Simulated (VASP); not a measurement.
# Cd3Cu11Sb6 (P1) in VASP: single point with PBE

Aim: the single point of Cd3Cu11Sb6 with PBE.

Program: VASP 6.6.1. These are calculated values, not measurements. Logs are shortened: lines on timing, memory, paths and dates and some standing lists are left out, and cuts for length are marked.

**1. The cell of the first run**

The typed cell holds 20 atoms: a = 6.589 Å, b = 7.900 Å, c = 8.548 Å, α = 109.65°, β = 103.19°, γ = 106.30°.

**2. Single point, PBE**

File INCAR:

```
SYSTEM = Cd3Cu11Sb6
ALGO = Fast ; EDIFF = 1E-6
ENCUT = 520 ; GGA = PE
ISIF = 2 ; ISMEAR = 0
LASPH = .True. ; LCHARG = .False.
LREAL = Auto ; LUSENCCL = .False.
LWAVE = .False. ; NBANDS = 110
NELM = 100 ; PREC = Accurate
SIGMA = 0.1
```

File KPOINTS:

```
k-points
0
Gamma
  5 6 6
  0 0 0
```

File POSCAR:

```
Cd3Cu11Sb6
1.0
   -5.1849550000      3.7289870000      1.6185770000
    5.7808200000      4.9936740000     -2.0126800000
   -2.7093090000     -4.2037760000     -6.9316700000
Cu Cd Sb
11 3 6
Direct
    0.0977173904      0.4363740851      0.9734303524
    0.0936605383      0.8768989762      0.7164139669
    0.3330834222      0.2296200798      0.9168407955
    0.6800295396      0.7942636351      0.6326450079
    0.2438840360      0.0608752326      0.3814254378
    0.3823418011      0.8078456975      0.2086298229
    0.9500560032      0.0642921958      0.9337721334
    0.6267710484      0.1862894673      0.3571487839
    0.8027254598      0.5838938191      0.4081677477
    0.3113839624      0.0021431129      0.0482260862
    0.5642962897      0.5767373995      0.1143200325
    0.6116447264      0.1497374249      0.7008039381
    0.8744556554      0.5122077368      0.6908434319
    0.9526650935      0.7414610634      0.0650714174
    0.5268031141      0.7896662976      0.9015250476
    0.2651208798      0.3643763717      0.6894107751
    0.2547929582      0.7391823416      0.4635476545
    0.3374069691      0.3580487196      0.2693346513
    0.8221186779      0.9328225505      0.4030769861
    0.7633062700      0.3026858801      0.1128948140
```

Potentials or basis: VASP PAW PBE potentials, release 64 (Cu, Cd, Sb).

The run is started by

```sh
$ cat potpaw_PBE.64/Cu/POTCAR potpaw_PBE.64/Cd/POTCAR potpaw_PBE.64/Sb/POTCAR > POTCAR
$ mpirun -np 1 vasp_std > vasp.out
```

OUTCAR:

```text
SYSTEM = Cd3Cu11Sb6
   EDIFF = 1E-6
   ENCUT = 520
   GGA = PE
   ISIF = 2
   ISMEAR = 0
   LASPH = .True.
   LREAL = Auto
   NELM = 100
   PREC = Accurate

 ion  position               nearest neighbor table
   1  0.098  0.436  0.973-   3 2.56   7 2.70   6 2.72  11 2.76  14 2.77  16 2.84  20 2.85  13 2.86
                            18 3.01  12 3.13
   2  0.094  0.877  0.716-   4 2.48   3 2.51   7 2.51  10 2.56   9 2.66  17 2.66  13 2.74  19 3.10

   3  0.333  0.230  0.917-  10 2.41  11 2.46   2 2.51  16 2.52   7 2.56   1 2.56  20 2.73  18 2.83
                            12 2.93
   4  0.680  0.794  0.633-   2 2.48   9 2.53   7 2.54  17 2.68  15 2.72  19 2.76  12 2.86  13 2.98
[... 11 lines left out ...]
  10  0.311  0.002  0.048-   3 2.41   6 2.45   2 2.56   8 2.57   7 2.60  15 2.67  14 2.73  18 2.74
                            20 3.03
  11  0.564  0.577  0.114-   3 2.46   6 2.47   9 2.61  14 2.72  19 2.76   1 2.76  18 2.82  20 2.83
                            15 2.88  16 3.27
  12  0.612  0.150  0.701-   4 2.86   5 2.92   3 2.93  13 2.94   7 3.02  17 3.05   8 3.07  20 3.12
                             1 3.13  16 3.21  19 3.37  15 3.76
  13  0.874  0.512  0.691-   9 2.63   2 2.74   8 2.83   1 2.86  14 2.93  12 2.94   4 2.98  16 3.11

  14  0.953  0.741  0.065-   6 2.64  11 2.72  10 2.73   5 2.77   1 2.77  13 2.93  15 3.02   7 3.12
                            19 3.21  20 3.53  17 3.54
  15  0.527  0.790  0.902-  10 2.67   4 2.72  11 2.88   7 2.90  16 2.96   6 2.96  14 3.02  20 3.52
                            17 3.59  12 3.76
  16  0.265  0.364  0.689-   3 2.52   1 2.84   5 2.85  15 2.96  13 3.11  12 3.21  11 3.27  19 3.42
                            18 3.71
  17  0.255  0.739  0.464-   2 2.66   6 2.67   4 2.68   9 2.74   5 2.87  12 3.05  18 3.18  14 3.54
                            15 3.59  19 3.61  20 3.70
  18  0.337  0.358  0.269-  10 2.74   8 2.74   5 2.79   9 2.80  11 2.82   3 2.83   7 3.00   1 3.01
                            17 3.18  20 3.44  20 3.56  16 3.71
  19  0.822  0.933  0.403-   6 2.69   9 2.74   5 2.75   8 2.75  11 2.76   4 2.76   2 3.10  14 3.21
                            12 3.37  16 3.42  17 3.61
  20  0.763  0.303  0.113-   9 2.64   3 2.73   7 2.76   8 2.77  11 2.83   1 2.85  10 3.03  12 3.12
                            18 3.44  15 3.52  14 3.53  18 3.56  17 3.70

  LATTYP: Found a triclinic cell.
 ALAT       =     7.8997177591
 B/A-ratio  =     1.7024481847
 C/A-ratio  =     0.8340225340
 COS(alpha) =     0.0198852646
 COS(beta)  =     0.2806972092
 COS(gamma) =     0.8010811346

  Lattice vectors:

 A1 = (   5.7808200000,   4.9936740000,  -2.0126800000)
 A2 = (   8.4901290000,   9.1974500000,   4.9189900000)
 A3 = (   5.1849550000,  -3.7289870000,  -1.6185770000)

Analysis of symmetry for initial positions (statically):
=====================================================================
 Subroutine PRICEL returns:
 Original cell was already a primitive cell.

 Routine SETGRP: Setting up the symmetry group for a
 triclinic supercell.

 Subroutine GETGRP returns: Found  1 space group operations
 (whereof  1 operations were pure point group operations)
 out of a pool of  2 trial point group operations.

The static configuration has the point symmetry C_1 .

Analysis of symmetry for dynamics (positions and initial velocities):
=====================================================================
 Subroutine PRICEL returns:
 Original cell was already a primitive cell.

 Routine SETGRP: Setting up the symmetry group for a
 triclinic supercell.

 Subroutine GETGRP returns: Found  1 space group operations
 (whereof  1 operations were pure point group operations)
 out of a pool of  2 trial point group operations.

The dynamic configuration has the point symmetry C_1 .

 Subroutine INISYM returns: Found  1 space group operations
 (whereof  1 operations are pure point group operations),
 and found     1 'primitive' translations

----------------------------------------------------------------------------------------

                                     Primitive cell

  volume of cell :     375.6660

  direct lattice vectors                    reciprocal lattice vectors
    -5.184955000  3.728987000  1.618577000    -0.114663971  0.121181336 -0.028674052
     5.780820000  4.993674000 -2.012680000     0.050693893  0.107344348 -0.084914171
    -2.709309000 -4.203776000 -6.931670000    -0.041494048 -0.002872107 -0.126305220

  length of vectors
     6.588542624  7.899717759  8.547522267     0.169277712  0.145955802  0.132977493

  position of ions in fractional coordinates (direct lattice)
[... 55 lines left out ...]
    -0.022932794  0.024236267 -0.005734810     0.200000000 -0.000000000  0.000000000
     0.008448982  0.017890725 -0.014152362     0.000000000  0.166666667  0.000000000
    -0.006915675 -0.000478684 -0.021050870     0.000000000 -0.000000000  0.166666667

  Length of vectors
     0.033855542  0.024325967  0.022162916

  Shift w.r.t. Gamma in fractional coordinates (k-lattice)
     0.000000000  0.000000000  0.000000000

 Subroutine IBZKPT returns following result:
 ===========================================

 Found     92 irreducible k-points:

 Following reciprocal coordinates:
            Coordinates               Weight
  0.000000  0.000000  0.000000      1.000000
  0.200000  0.000000  0.000000      2.000000
  0.400000  0.000000  0.000000      2.000000
  0.000000  0.166667  0.000000      2.000000
  0.200000  0.166667  0.000000      2.000000
  0.400000  0.166667  0.000000      2.000000
[... 16 lines left out ...]
  0.200000  0.166667  0.166667      2.000000
  0.400000  0.166667  0.166667      2.000000
 [... further k-points ...]
   k-points           NKPTS =     92   k-points in BZ     NKDIM =     92   number of bands    NBANDS=    110
   number of dos      NEDOS =    301   number of ions     NIONS =     20
   total plane-waves  NPLWV = 192000
   dimension x,y,z NGX =    50 NGY =   60 NGZ =   64
   dimension x,y,z NGXF=   100 NGYF=  120 NGZF=  128
   ions per type =              11   3   6
   NGX,Y,Z   is equivalent  to a cutoff of  12.62, 12.63, 12.45 a.u.
   NGXF,Y,Z  is equivalent  to a cutoff of  25.23, 25.25, 24.90 a.u.
 SYSTEM =  Cd3Cu11Sb6
   PREC   = accura    normal or accurate (medium, high low for compatibility)
   ISTART =      0    job   : 0-new  1-cont  2-samecut
   ICHARG =      2    charge: 1-file 2-atom 10-const
   ISPIN  =      1    spin polarized calculation?
   LNONCOLLINEAR =      F non collinear calculations
   LSORBIT =      F    spin-orbit coupling
   LASPH  =      T    aspherical Exc in radial PAW
   ENCUT  =  520.0 eV  38.22 Ry    6.18 a.u.  12.25 14.69 15.89*2*pi/ulx,y,z
   NELM   =    100;   NELMIN=  2; NELMDL= -5     # of ELM steps
   EDIFF  = 0.1E-05   stopping-criterion for ELM
   LREAL  =      T    real-space projection
   EDIFFG = 0.1E-04   stopping-criterion for IOM
   NSW    =      0    number of steps for IOM
   IBRION =     -1    ionic relax: 0-MD 1-quasi-New 2-CG
   NFREE  =      0    steps in history (QN), initial steepest desc. (CG)
   ISIF   =      2    stress and relaxation
   ISYM   =      2    0-nonsym 1-usesym 2-fastsym
   POTIM  = 0.5000    time-step for ionic-motion
   TEBEG  =    0.0;   TEEND  =   0.0 temperature during run
   PSTRESS=    0.0 pullay stress
   NELECT =     187.0000    total number of electrons
   NUPDOWN=      -1.0000    fix difference up-down
   EMIN   =  10.00;   EMAX   =-10.00  energy-range for DOS
   EFERMI =   0.00;   METHOD = LEGACY
   ISMEAR =     0;   SIGMA  =   0.10  broadening in eV -4-tet -1-fermi 0-gaus
   EFERMI_NEDOS =   21; number of points for ismear=-14 and -15
   IALGO  =     68    algorithm
   IMIX   =      4    mixing-type and parameters
     AMIX     =   0.40;   BMIX     =  1.00
     AMIX_MAG =   1.60;   BMIX_MAG =  1.00
  volume/ion in A,a.u.               =      18.78       126.76
  Fermi-wavevector in a.u.,A,eV,Ry     =   1.297442  2.451811 22.903457  1.683357
  Thomas-Fermi vector in A             =   2.428835
   LORBIT       =      0    0 simple, 1 ext, 2 COOP (PROOUT), +10 PAW based schemes
   GGA     = PE    functional components
   LHFCALC =     F    Hartree Fock is set to
   AEXX    =    0.0000 exact exchange contribution
   IVDW    =     0    specifies the selected vdW correction
   LEPSILON=     F    determine dielectric tensor
   LRPA    =     F    only Hartree local field effects (RPA)
 non-spin polarized calculation
 RMM-DIIS sequential band-by-band and
 Gauss-broadening in eV      SIGMA  =   0.10
  energy-cutoff  :      520.00
  volume of cell :      375.67
 maximum number of plane-waves:     10142
 NGX is ok and might be reduce to    50

 number of electron     187.0000000 magnetization

 Free energy of the ion-electron system (eV)
  ---------------------------------------------------
  ext. energy  EPLUGINS =         0.00000000
  ---------------------------------------------------
  free energy    TOTEN  =       -65.53213350 eV

  energy without entropy =      -65.49418017  energy(sigma->0) =      -65.51315683

 E-fermi :   6.5467     XC(G=0): -10.9532

 val. band max:        6.5459915818   @ k =   0.0000   0.5000   0.3333
 cond. band min:       6.5484832809   @ k =   0.2000   0.5000   0.5000
 fundamental gap:      0.0024916990
 Fermi energy:         6.5467343232

 k-point     1 :       0.0000    0.0000    0.0000
  band No.  band energies     occupation
      1      -5.0570      2.00000
      2      -3.7588      2.00000
      3      -3.5456      2.00000
      4      -3.0286      2.00000
      5      -2.9013      2.00000
      6      -2.5538      2.00000
[... 2581 lines left out ...]
    104       9.4091      0.00000
    105       9.7086      0.00000

 [... further k-points ...]

 [bands above 105 left out]

------------------------ aborting loop because EDIFF is reached ----------------------------------------

  FORCE on cell =-STRESS in cart. coord.  units (eV):
  Direction    XX          YY          ZZ          XY          YZ          ZX
  --------------------------------------------------------------------------------------
  -------------------------------------------------------------------------------------
  Total        1.7664600      1.1701703      0.6787823      0.1687468     -0.0657968      0.0941149
  in kB        7.5337723      4.9906573      2.8949374      0.7196878     -0.2806169      0.4013905
  external PRESSURE =       5.1397890 kB  Pullay stress =       0.0000000 kB

 VOLUME and BASIS-vectors are now :
 -----------------------------------------------------------------------------
  energy-cutoff  :      520.00
  volume of cell :      375.67
      direct lattice vectors                 reciprocal lattice vectors
    -5.184955000  3.728987000  1.618577000    -0.114663971  0.121181336 -0.028674052
     5.780820000  4.993674000 -2.012680000     0.050693893  0.107344348 -0.084914171
    -2.709309000 -4.203776000 -6.931670000    -0.041494048 -0.002872107 -0.126305220

 POSITION                                       TOTAL-FORCE (eV/Angst)
 -----------------------------------------------------------------------------------
     -0.62138     -1.54859     -7.46762        -0.064923     -0.005693      0.052794
      2.64258      1.71656     -6.57927         0.002705      0.070858      0.107610
     -2.88364     -1.46548     -6.27827        -0.038033     -0.056122      0.015068
     -0.64846      3.84262     -4.88320         0.027966      0.011099     -0.039677
     -1.94602     -0.39000     -2.37169         0.079714     -0.034982     -0.094629
      2.12234      4.58283     -2.45324        -0.029113      0.014861     -0.025814
[... 12 lines left out ...]
      0.03777      6.02944     -3.34081         0.078061      0.068081     -0.023337
     -2.51380      3.88329     -0.15629        -0.043502      0.000225      0.088925
 -----------------------------------------------------------------------------------
    total drift:                               -0.000762      0.003314     -0.004121

  FREE ENERGIE OF THE ION-ELECTRON SYSTEM (eV)
  ---------------------------------------------------
  free  energy   TOTEN  =       -65.5321334972 eV

  energy  without entropy=      -65.4941801660  energy(sigma->0) =      -65.51315683
```

Wall time 45 min (1 × NVIDIA H100 80GB with 1 thread of AMD EPYC 7R13 (Zen 3), shared host); peak memory 3 GiB.

What came out:

```
Free energy            : -65.5321 eV
Pressure               : 0.5 GPa
Largest force          : 0.225 eV/Å
Band gap on the k mesh : zero (an odd number of electrons rules out a gap without spin polarisation)
```

Forces on the atoms (eV/Å):
```
Cu  -0.065 -0.006  0.053
Cu   0.003  0.071  0.108
Cu  -0.038 -0.056  0.015
Cu   0.028  0.011 -0.040
Cu   0.080 -0.035 -0.095
Cu  -0.029  0.015 -0.026
Cu   0.090 -0.034 -0.169
Cu  -0.179  0.108 -0.083
Cu  -0.094  0.003  0.013
Cu   0.028 -0.050  0.097
Cu   0.025  0.060  0.028
Cd  -0.004  0.058  0.004
Cd  -0.058 -0.060  0.058
Cd   0.077 -0.061 -0.002
Sb  -0.063  0.057 -0.020
Sb   0.073 -0.024  0.121
Sb  -0.011 -0.045 -0.069
Sb   0.103 -0.081 -0.057
Sb   0.078  0.068 -0.023
Sb  -0.044  0.000  0.089
```

Stress tensor (GPa, compression positive):
```
 0.75  0.07  0.04
 0.07  0.50 -0.03
 0.04 -0.03  0.29
```

Caveat: spin-orbit coupling is left out, which moves the levels of the heavy elements.
